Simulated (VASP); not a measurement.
# Na2Ta2AlSi (P4mm) in VASP: further runs

Na2Ta2AlSi is run at these levels: PBE; tasks: single point, relaxation of cell and atoms.

All numbers are computed with VASP 6.6.1; they aren't measurements. Logs are shortened: lines on timing, memory, paths and dates and some standing lists are left out, and cuts for length are marked.

## Step 1: The cell of the first run

The structure is tetragonal, space group P4mm (No. 99). The conventional cell has a = 3.645 Å, b = 3.645 Å, c = 8.334 Å, α = 90.00°, β = 90.00°, γ = 90.00°. Within 3.4 Å of Na (site symmetry 2mm) lie 4 Na at 2.58 Å and 2 Si at 2.93 Å and 2 Al at 3.07 Å. Ta (site symmetry 4mm) has 1 Al at 2.68 Å and 4 Si at 2.73 Å and 4 Ta at 3.07 Å within 3.5 Å. Within 3.4 Å of Ta (site symmetry 4mm) lie 1 Si at 2.56 Å and 4 Al at 2.77 Å and 4 Ta at 3.07 Å. Al (site symmetry 4mm) has 5 Ta at 2.68 to 2.77 Å and 4 Na at 3.07 Å within 3.5 Å. Si (site symmetry 4mm) has 5 Ta at 2.56 to 2.73 Å and 4 Na at 2.93 Å within 3.4 Å.

The cell was generated, and may not be a known phase.

## Step 2: Single point, PBE

INCAR

```
  PREC = Accurate
  ENCUT = 520
  EDIFF = 1E-6
  ISMEAR = 0
  SIGMA = 0.2
  LREAL = False
  LASPH = True
  NELM = 60
  ALGO = Fast
  ISIF = 2
  LWAVE = False
  LCHARG = True
  GGA = PE
  LELF = True
  LVHAR = True
  NBANDS = 30
```

KPOINTS

```
regular mesh
0
Gamma
  4 4 3
```

POSCAR

```
Na2Ta2AlSi
1.0
    3.6445963445      0.0000000000      0.0000000000
    0.0000000000      3.6445963445      0.0000000000
    0.0000000000      0.0000000000      8.3338814150
Na Ta Al Si
2 2 1 1
Direct
    0.5000000000      0.0000000000      0.9906598597
    0.0000000000      0.5000000000      0.9906598597
    0.5000000000      0.5000000000      0.6079572601
    0.0000000000      0.0000000000      0.4085525845
    0.5000000000      0.5000000000      0.2869534259
    0.0000000000      0.0000000000      0.7152170601
```

Potentials or basis: VASP PAW PBE potentials, release 64 (Na_pv, Ta_pv, Al, Si).

The run is started by

```
$ cat potpaw_PBE.64/Na_pv/POTCAR potpaw_PBE.64/Ta_pv/POTCAR potpaw_PBE.64/Al/POTCAR potpaw_PBE.64/Si/POTCAR > POTCAR
$ mpirun -np 1 vasp_std > vasp.out
```

OUTCAR:

```text
PREC = Accurate
   ENCUT = 520
   EDIFF = 1E-6
   ISMEAR = 0
   LREAL = False
   LASPH = True
   NELM = 60
   ISIF = 2
   GGA = PE

 ion  position               nearest neighbor table
   1  0.500  0.000  0.991-   2 2.58   2 2.58   2 2.58   2 2.58   6 2.93   6 2.93   5 3.07   5 3.07

   2  0.000  0.500  0.991-   1 2.58   1 2.58   1 2.58   1 2.58   6 2.93   6 2.93   5 3.07   5 3.07

   3  0.500  0.500  0.608-   5 2.68   6 2.73   6 2.73   6 2.73   6 2.73   4 3.07   4 3.07   4 3.07
                             4 3.07
   4  0.000  0.000  0.409-   6 2.56   5 2.77   5 2.77   5 2.77   5 2.77   3 3.07   3 3.07   3 3.07
                             3 3.07
   5  0.500  0.500  0.287-   3 2.68   4 2.77   4 2.77   4 2.77   4 2.77   1 3.07   2 3.07   2 3.07
                             1 3.07
   6  0.000  0.000  0.715-   4 2.56   3 2.73   3 2.73   3 2.73   3 2.73   1 2.93   1 2.93   2 2.93
                             2 2.93

  LATTYP: Found a simple tetragonal cell.
 ALAT       =     3.6445963445
 C/A-ratio  =     2.2866404472

  Lattice vectors:

 A1 = (   3.6445963445,   0.0000000000,   0.0000000000)
 A2 = (   0.0000000000,   3.6445963445,   0.0000000000)
 A3 = (   0.0000000000,   0.0000000000,   8.3338814150)

Analysis of symmetry for initial positions (statically):
=====================================================================
 Subroutine PRICEL returns:
 Original cell was already a primitive cell.

 Routine SETGRP: Setting up the symmetry group for a
 simple tetragonal supercell.

 Subroutine GETGRP returns: Found  8 space group operations
 (whereof  8 operations were pure point group operations)
 out of a pool of 16 trial point group operations.

The static configuration has the point symmetry C_4v.

Analysis of symmetry for dynamics (positions and initial velocities):
=====================================================================
 Subroutine PRICEL returns:
 Original cell was already a primitive cell.

 Routine SETGRP: Setting up the symmetry group for a
 simple tetragonal supercell.

 Subroutine GETGRP returns: Found  8 space group operations
 (whereof  8 operations were pure point group operations)
 out of a pool of 16 trial point group operations.

The dynamic configuration has the point symmetry C_4v.

 Subroutine INISYM returns: Found  8 space group operations
 (whereof  8 operations are pure point group operations),
 and found     1 'primitive' translations

----------------------------------------------------------------------------------------

                                     Primitive cell

  volume of cell :     110.6996

  direct lattice vectors                    reciprocal lattice vectors
     3.644596345  0.000000000  0.000000000     0.274378808  0.000000000  0.000000000
     0.000000000  3.644596345  0.000000000     0.000000000  0.274378808  0.000000000
     0.000000000  0.000000000  8.333881415     0.000000000  0.000000000  0.119992108

  length of vectors
     3.644596345  3.644596345  8.333881415     0.274378808  0.274378808  0.119992108

  position of ions in fractional coordinates (direct lattice)
     0.500000000  0.000000000  0.990659860
     0.000000000  0.500000000  0.990659860
     0.500000000  0.500000000  0.607957260
     0.000000000  0.000000000  0.408552585
     0.500000000  0.500000000  0.286953426
     0.000000000  0.000000000  0.715217060

  ion indices of the primitive-cell ions
   primitive index   ion index
                 1           1
                 2           2
                 3           3
                 4           4
                 5           5
                 6           6

----------------------------------------------------------------------------------------

 KPOINTS: regular mesh

Automatic generation of k-mesh.
 Grid dimensions read from file:
 generate k-points for:    4    4    3

 Generating k-lattice:

  Cartesian coordinates                     Fractional coordinates (reciprocal lattice)
     0.068594702  0.000000000  0.000000000     0.250000000  0.000000000  0.000000000
     0.000000000  0.068594702  0.000000000     0.000000000  0.250000000  0.000000000
     0.000000000  0.000000000  0.039997369     0.000000000  0.000000000  0.333333333

  Length of vectors
     0.068594702  0.068594702  0.039997369

  Shift w.r.t. Gamma in fractional coordinates (k-lattice)
     0.000000000  0.000000000  0.000000000

 Subroutine IBZKPT returns following result:
 ===========================================

 Found     12 irreducible k-points:

 Following reciprocal coordinates:
            Coordinates               Weight
  0.000000  0.000000  0.000000      1.000000
  0.250000  0.000000  0.000000      4.000000
  0.500000  0.000000  0.000000      2.000000
  0.250000  0.250000  0.000000      4.000000
  0.500000  0.250000  0.000000      4.000000
  0.500000  0.500000  0.000000      1.000000
  0.000000  0.000000  0.333333      2.000000
  0.250000  0.000000  0.333333      8.000000
  0.500000  0.000000  0.333333      4.000000
  0.250000  0.250000  0.333333      8.000000
  0.500000  0.250000  0.333333      8.000000
  0.500000  0.500000  0.333333      2.000000
   k-points           NKPTS =     12   k-points in BZ     NKDIM =     12   number of bands    NBANDS=     30
   number of dos      NEDOS =    301   number of ions     NIONS =      6
   total plane-waves  NPLWV =  50176
   dimension x,y,z NGX =    28 NGY =   28 NGZ =   64
   dimension x,y,z NGXF=    56 NGYF=   56 NGZF=  128
   ions per type =               2   2   1   1
   NGX,Y,Z   is equivalent  to a cutoff of  12.77, 12.77, 12.77 a.u.
   NGXF,Y,Z  is equivalent  to a cutoff of  25.54, 25.54, 25.53 a.u.
 SYSTEM =  unknown system
   PREC   = accura    normal or accurate (medium, high low for compatibility)
   ISTART =      0    job   : 0-new  1-cont  2-samecut
   ICHARG =      2    charge: 1-file 2-atom 10-const
   ISPIN  =      1    spin polarized calculation?
   LNONCOLLINEAR =      F non collinear calculations
   LSORBIT =      F    spin-orbit coupling
   LASPH  =      T    aspherical Exc in radial PAW
   ENCUT  =  520.0 eV  38.22 Ry    6.18 a.u.   6.78  6.78 15.50*2*pi/ulx,y,z
   NELM   =     60;   NELMIN=  2; NELMDL= -5     # of ELM steps
   EDIFF  = 0.1E-05   stopping-criterion for ELM
   LREAL  =      F    real-space projection
   EDIFFG = 0.1E-04   stopping-criterion for IOM
   NSW    =      0    number of steps for IOM
   IBRION =     -1    ionic relax: 0-MD 1-quasi-New 2-CG
   NFREE  =      0    steps in history (QN), initial steepest desc. (CG)
   ISIF   =      2    stress and relaxation
   ISYM   =      2    0-nonsym 1-usesym 2-fastsym
   POTIM  = 0.5000    time-step for ionic-motion
   TEBEG  =    0.0;   TEEND  =   0.0 temperature during run
   PSTRESS=    0.0 pullay stress
   NELECT =      43.0000    total number of electrons
   NUPDOWN=      -1.0000    fix difference up-down
   EMIN   =  10.00;   EMAX   =-10.00  energy-range for DOS
   EFERMI =   0.00;   METHOD = LEGACY
   ISMEAR =     0;   SIGMA  =   0.20  broadening in eV -4-tet -1-fermi 0-gaus
   EFERMI_NEDOS =   21; number of points for ismear=-14 and -15
   IALGO  =     68    algorithm
   IMIX   =      4    mixing-type and parameters
     AMIX     =   0.40;   BMIX     =  1.00
     AMIX_MAG =   1.60;   BMIX_MAG =  1.00
  volume/ion in A,a.u.               =      18.45       124.51
  Fermi-wavevector in a.u.,A,eV,Ry     =   1.194489  2.257257 19.412855  1.426805
  Thomas-Fermi vector in A             =   2.330478
   LORBIT       =      0    0 simple, 1 ext, 2 COOP (PROOUT), +10 PAW based schemes
   GGA     = PE    functional components
   LHFCALC =     F    Hartree Fock is set to
   AEXX    =    0.0000 exact exchange contribution
   IVDW    =     0    specifies the selected vdW correction
   LEPSILON=     F    determine dielectric tensor
   LRPA    =     F    only Hartree local field effects (RPA)
 non-spin polarized calculation
 RMM-DIIS sequential band-by-band and
 Gauss-broadening in eV      SIGMA  =   0.20
  energy-cutoff  :      520.00
  volume of cell :      110.70
 maximum number of plane-waves:      3020
 NGX is ok and might be reduce to    28

 number of electron      43.0000034 magnetization

 Free energy of the ion-electron system (eV)
  ---------------------------------------------------
  ext. energy  EPLUGINS =         0.00000000
  ---------------------------------------------------
  free energy    TOTEN  =       -34.16515498 eV

  energy without entropy =      -34.08677384  energy(sigma->0) =      -34.12596441

 E-fermi :   5.2466     XC(G=0): -10.3664

 val. band max:        5.2217794980   @ k =   0.0000   0.0000   0.0000
 cond. band min:       5.2864630238   @ k =   0.0000   0.0000   0.0000
 fundamental gap:      0.0646835258
 Fermi energy:         5.2465755374

 k-point     1 :       0.0000    0.0000    0.0000
  band No.  band energies     occupation
      1     -29.4418      2.00000
      2     -29.4385      2.00000
      3     -29.4385      2.00000
      4     -29.2676      2.00000
      5     -29.1471      2.00000
      6     -29.1471      2.00000
[... 22 lines left out ...]
     29       7.8089      0.00000
     30      10.7400      0.00000

 k-point     2 :       0.2500    0.0000    0.0000
  band No.  band energies     occupation
      1     -29.5190      2.00000
      2     -29.4293      2.00000
      3     -29.4104      2.00000
      4     -29.2567      2.00000
      5     -29.1692      2.00000
      6     -29.1550      2.00000
[... 22 lines left out ...]
     29       9.2952      0.00000
     30      10.3570      0.00000

 k-point     3 :       0.5000    0.0000    0.0000
  band No.  band energies     occupation
      1     -29.5667      2.00000
      2     -29.4487      2.00000
      3     -29.3755      2.00000
      4     -29.2553      2.00000
      5     -29.1983      2.00000
      6     -29.1539      2.00000
[... 286 lines left out ...]
     29       8.5815      0.00000
     30       9.0745      0.00000

 k-point    12 :       0.5000    0.5000    0.3333
  band No.  band energies     occupation
      1     -29.5369      2.00000
      2     -29.5369      2.00000
      3     -29.3617      2.00000
      4     -29.3221      2.00000
      5     -29.1761      2.00000
      6     -29.1761      2.00000
[... 22 lines left out ...]
     29       8.6751      0.00000
     30       8.6752      0.00000

------------------------ aborting loop because EDIFF is reached ----------------------------------------

  FORCE on cell =-STRESS in cart. coord.  units (eV):
  Direction    XX          YY          ZZ          XY          YZ          ZX
  --------------------------------------------------------------------------------------
  -------------------------------------------------------------------------------------
  Total        0.0834829      0.0834829      0.2962551      0.0000000     -0.0000000      0.0000000
  in kB        1.2082635      1.2082635      4.2877571      0.0000000     -0.0000000      0.0000000
  external PRESSURE =       2.2347614 kB  Pullay stress =       0.0000000 kB

 VOLUME and BASIS-vectors are now :
 -----------------------------------------------------------------------------
  energy-cutoff  :      520.00
  volume of cell :      110.70
      direct lattice vectors                 reciprocal lattice vectors
     3.644596345  0.000000000  0.000000000     0.274378808  0.000000000  0.000000000
     0.000000000  3.644596345  0.000000000     0.000000000  0.274378808  0.000000000
     0.000000000  0.000000000  8.333881415     0.000000000  0.000000000  0.119992108

 POSITION                                       TOTAL-FORCE (eV/Angst)
 -----------------------------------------------------------------------------------
      1.82230      0.00000      8.25604         0.000000      0.000000      0.017983
      0.00000      1.82230      8.25604         0.000000      0.000000      0.017983
      1.82230      1.82230      5.06664         0.000000     -0.000000      0.027919
      0.00000      0.00000      3.40483         0.000000      0.000000      0.018185
      1.82230      1.82230      2.39144         0.000000      0.000000     -0.071626
      0.00000      0.00000      5.96053         0.000000      0.000000     -0.010445
 -----------------------------------------------------------------------------------
    total drift:                                0.000000     -0.000000      0.001114

  FREE ENERGIE OF THE ION-ELECTRON SYSTEM (eV)
  ---------------------------------------------------
  free  energy   TOTEN  =       -34.1651549759 eV

  energy  without entropy=      -34.0867738440  energy(sigma->0) =      -34.12596441
```

It took 25 s on 1 thread of Intel Xeon 6975P-C (Granite Rapids), shared host; peak memory 0.23 GiB.

What came out:

```
Free energy            : -34.1652 eV
Pressure               : 0.2 GPa
Largest force          : 0.072 eV/Å
Band gap on the k mesh : zero (an odd number of electrons rules out a gap without spin polarisation)
```

Forces on the atoms (eV/Å):
```
Na   0.000  0.000  0.018
Na   0.000  0.000  0.018
Ta   0.000  0.000  0.028
Ta   0.000  0.000  0.018
Al   0.000  0.000 -0.072
Si   0.000  0.000 -0.010
```

Stress tensor (GPa, compression positive):
```
0.12 0.00 0.00
0.00 0.12 0.00
0.00 0.00 0.43
```

Levels at points of the mesh, in eV from the Fermi level:
```
           k point  band 18  band 19  band 20  band 21  band 22  band 23  band 24  band 25
(0.00, 0.00, 0.00)    -0.38    -0.38    -0.02     0.04     0.05     0.05     1.20     1.99
(0.50, 0.00, 0.00)    -2.31    -1.67    -1.42    -1.06    -0.80     0.96     1.12     1.85
(0.50, 0.50, 0.00)    -2.11    -2.11    -1.60    -1.60    -0.67     0.20     0.23     2.05
```

Caveat: the k points lie up to 0.43 Å⁻¹ apart, too coarse for converged energies and pressures of a metal; spin-orbit coupling is left out, which moves the levels of the heavy elements.

## Step 3: Relaxation of cell and atoms, PBE

This run uses another cell than the first one, of 18.34 Å³/atom.

INCAR

```
PREC     = Accurate       # precision mode
ENCUT    = 600            # plane-wave cutoff, eV
EDIFF    = 1E-6           # SCF threshold, eV
ISMEAR   = 0              # smearing method
SIGMA    = 0.2            # smearing width, eV
LREAL    = False          # projectors in reciprocal space
LASPH    = True           # aspherical terms in the spheres
NELM     = 60             # most SCF steps
ALGO     = Normal         # electronic algorithm
ISIF     = 3              # what is computed and relaxed
LWAVE    = False          # write WAVECAR
LCHARG   = False          # write CHGCAR
GGA      = PE             # functional
IBRION   = 2              # ionic algorithm
NSW      = 36             # ionic steps
EDIFFG   = -0.08          # ionic threshold
```

KPOINTS is that of step 2.

POSCAR

```
Na2Ta2AlSi
1.0
    4.0950373500      0.0000000000      0.0000000000
    0.0000000000      4.0950373500      0.0000000000
    0.0000000000      0.0000000000      6.5612560500
Na Ta Al Si
2 2 1 1
Direct
    0.5000000000      0.0000000000      0.9946200300
    0.0000000000      0.5000000000      0.9946200300
    0.5000000000      0.5000000000      0.8287479900
    0.0000000000      0.0000000000      0.1643839900
    0.5000000000      0.5000000000      0.3203240000
    0.0000000000      0.0000000000      0.6973040100
```

Potentials or basis: VASP PAW PBE potentials, release 64 (Na_pv, Ta_pv, Al, Si).

The run is started by

```
$ cat potpaw_PBE.64/Na_pv/POTCAR potpaw_PBE.64/Ta_pv/POTCAR potpaw_PBE.64/Al/POTCAR potpaw_PBE.64/Si/POTCAR > POTCAR
$ mpirun -np 1 vasp_std > vasp.out
```

Run time: 9.1 min. Hardware: 1 thread of Intel Xeon 6975P-C (Granite Rapids), shared host; peak memory 0.3 GiB.

Results (log left out):

```yaml
Free_energy: -34.1621 eV
Relaxed_volume: 18.51 Å³/atom
Relaxed_cell: a = 3.646 Å, b = 3.646 Å, c = 8.355 Å, α = 90.00°, β = 90.00°, γ = 90.00°
Space_group_after_relaxing_to_0.1_Å: P4mm (No. 99)
Energy_gained_by_relaxing: 2371.8 meV/atom
Ionic_steps: 31
Pressure_after_relaxing: -0.1 GPa
Largest_force_after_relaxing: 0.043 eV/Å
Band_gap_on_the_k_mesh: zero (an odd number of electrons rules out a gap without spin polarisation)
```

Forces in eV/Å, atoms in the order of the input:
```
Na   0.000  0.000  0.006
Na   0.000  0.000  0.006
Ta   0.000  0.000 -0.022
Ta   0.000  0.000 -0.008
Al   0.000  0.000  0.043
Si   0.000  0.000 -0.027
```

Stress tensor (GPa, compression positive):
```
-0.14  0.00  0.00
 0.00 -0.14  0.00
 0.00  0.00 -0.05
```

Step by step:
| step | energy change (eV) | largest force (eV/Å) | pressure (GPa) | volume (Å³) |
| --- | --- | --- | --- | --- |
| 1 | 0.0000 | 7.2139 | 18.11 | 110.03 |
| 2 | -4.1089 | 3.0676 | -6.02 | 145.99 |
| 3 | -4.1947 | 2.7738 | -8.03 | 156.87 |
| 4 | -6.1621 | 3.1828 | -5.96 | 140.04 |
| 5 | -6.4812 | 5.1041 | 1.15 | 127.44 |
| 6 | -6.5994 | 2.8534 | -2.71 | 132.52 |
| 7 | -6.6133 | 3.3477 | -1.85 | 131.17 |
| 8 | -8.2403 | 1.8434 | 2.56 | 118.07 |
| 9 | -8.6803 | 5.2027 | 9.15 | 109.69 |
| 10 | -9.1867 | 5.2839 | 9.87 | 107.75 |
| 11 | -10.2321 | 6.5253 | 14.77 | 101.58 |
| 12 | -8.6963 | 12.9744 | 43.64 | 87.94 |
| 13 | -10.3039 | 8.3857 | 20.11 | 97.94 |
| 14 | -11.8259 | 4.0258 | 13.19 | 99.75 |
| 15 | -12.8252 | 4.0868 | 7.15 | 101.89 |
| 16 | -12.6989 | 3.5541 | 2.91 | 104.80 |
| 17 | -12.9849 | 3.9123 | 3.79 | 103.74 |
| 18 | -13.0107 | 3.9924 | 4.33 | 103.35 |
| 19 | -13.2389 | 3.5835 | 2.86 | 104.71 |
| 20 | -13.7478 | 2.4521 | -0.84 | 108.89 |
| 21 | -14.0801 | 0.9425 | -5.29 | 117.55 |
| 22 | -14.2014 | 0.4739 | -1.31 | 113.47 |
| 23 | -14.2025 | 0.5552 | -0.87 | 113.08 |
| 24 | -14.2195 | 0.3010 | -0.48 | 112.25 |
| 25 | -14.2253 | 0.0931 | -0.02 | 111.39 |
| 26 | -14.2271 | 0.1050 | 0.04 | 111.28 |
| 27 | -14.2283 | 0.2160 | 0.23 | 110.99 |
| 28 | -14.2284 | 0.1908 | 0.21 | 111.06 |
| 29 | -14.2297 | 0.1231 | -0.03 | 111.21 |
| 30 | -14.2301 | 0.0909 | -0.31 | 111.39 |
| 31 | -14.2310 | 0.0435 | -0.11 | 111.08 |

Final structure:
```
Na Ta Al Si
1.0
     3.64613    0.00000    0.00000
     0.00000    3.64613    0.00000
     0.00000    0.00000    8.35530
Na Ta Al Si
2 2 1 1
Direct
  0.50000 0.00000 0.99074
  0.00000 0.50000 0.99074
  0.50000 0.50000 0.60742
  0.00000 0.00000 0.40981
  0.50000 0.50000 0.28552
  0.00000 0.00000 0.71576
```

Levels at points of the mesh, in eV from the Fermi level:
```csv
k point,band 17,band 18,band 19,band 20,band 21,band 22,band 23,band 24,band 25
"(0.00, 0.00, 0.00)",-2.79,-0.39,-0.39,0.01,0.03,0.06,0.06,1.15,2.05
"(0.50, 0.00, 0.00)",-2.33,-2.30,-1.66,-1.40,-1.07,-0.80,0.95,1.12,1.86
"(0.50, 0.50, 0.00)",-2.15,-2.11,-2.11,-1.58,-1.58,-0.69,0.21,0.23,2.05
```

Caveat: the k points lie up to 0.43 Å⁻¹ apart in the final cell, too coarse for converged energies and pressures of a metal; a cell axis changed by over 15 % at a fixed basis, so the end point is rough; spin-orbit coupling is left out, which moves the levels of the heavy elements; the relaxation stopped at a loose force limit of 0.08 eV/Å, so its end isn't a converged minimum.

(Continued in part 2 of 2.)

The gap in the log of VASP goes by the Fermi energy; the results here count the filled bands.